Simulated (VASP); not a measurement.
Write the native input for VASP 6.6.1 that does the following.

| Property | Result |
| --- | --- |
| Task | single point |
| Functional | PBEsol |
| Potentials or basis | VASP PAW PBE potentials, release 64 (S, Pb_d) |
| Cutoff | 400 eV |
| k mesh | 6 × 6 × 4 |
| Occupations | fermi-dirac, width 0.05 eV |
| Spin | no spin polarisation |
| Dipole correction | no |
| Further INCAR settings | ALGO = Normal; EDIFF = 1e-06; NBANDS = 28 |

The structure of PbS lies in POSCAR:

```
PbS
1.0
    2.9500000000      2.9500000000      0.0000000000
   -2.9500000000      2.9500000000      0.0000000000
    0.0000000000      0.0000000000      5.9000000000
S Pb
2 2
Direct
    0.5000000000      0.5000000000      0.0000000000
    0.0000000000      0.0000000000      0.5000000000
    0.0000000000      0.0000000000      0.0000000000
    0.5000000000      0.5000000000      0.5000000000
```

These files were run (other wordings do the same):

INCAR

```
ALGO = Normal
EDIFF = 1E-6
ENCUT = 400
GGA = PS
GGA_COMPAT = False
ISIF = 2
ISMEAR = -1
LASPH = True
LCHARG = True
LELF = True
LREAL = False
LVHAR = True
LWAVE = False
NBANDS = 28
NELM = 120
PREC = Accurate
SIGMA = 0.05
```

KPOINTS

```
k-points
0
Gamma
  6 6 4
```

Potentials or basis: VASP PAW PBE potentials, release 64 (S, Pb_d).

Run with:

```sh
$ cat potpaw_PBE.64/S/POTCAR potpaw_PBE.64/Pb_d/POTCAR > POTCAR
$ mpirun -np 1 vasp_std > vasp.out
```

Results of the run:

```json
{
 "Pressure": "0.1 GPa",
 "Band gap on the k mesh": "0.19 eV"
}
```

Caveat: the PAW data sets were made with another functional, which shifts forces and pressure a little; spin-orbit coupling is left out, which moves the levels of the heavy elements.

It took 40 s on 1 thread of Intel(R) Xeon(R) Processor (Emerald Rapids) (shared host), peak memory 0.2 GiB.
